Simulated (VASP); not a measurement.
Runs of VASP 6.6.1 on Pd. The structure is that of space group P6_3/mmc (No. 194), or close to it. The cells are those of the table. This isn't the form of Pd at room conditions, which is fcc.

```tsv
cell	gap on the mesh (eV)	pressure (GPa)	moment (μB)
a = 2.578, b = 2.578, c = 4.345 Å, angles 90.0, 90.0, 120.0°, 2 atoms	none	40.9	0.00
a = 2.690, b = 2.690, c = 4.534 Å, angles 90.0, 90.0, 120.0°, 2 atoms	none	0.3	0.00
a = 2.654, b = 2.654, c = 4.473 Å, angles 90.0, 90.0, 120.0°, 2 atoms	none	(b)	0.00
a = 2.617, b = 2.617, c = 4.410 Å, angles 90.0, 90.0, 120.0°, 2 atoms	none	(a)	0.00
a = 2.760, b = 2.760, c = 4.652 Å, angles 90.0, 90.0, 120.0°, 2 atoms	none	-13.8	0.00
```

Alike in all rows: task single point; level LDA; potentials or basis VASP PAW LDA potentials, release 64 (Pd); spin collinear; k mesh 15 × 15 × 8; cutoff (eV) 520; smearing fermi-dirac 0.05 eV.

Estimate the missing entries.

(a) 23.9; (b) 10.6.

Caveats: the cell stands under pressure (at least some runs); the cell stands under tension (at least some runs).

A k mesh can miss the band edges, and the runs leave out spin-orbit coupling on Pd.

A gap of «none» marks levels without a gap at the run's occupations.

Timing: 5 timed runs behind this (LDA single point; inputs of 2 atoms) needed 58 to 78 s of wall time each (median 66 s), on one MPI rank of Intel Xeon Platinum 8488C (Sapphire Rapids). Launch command: `mpirun -np 1 vasp_std > vasp.out`. The hosts were shared with other jobs, which can slow a run.
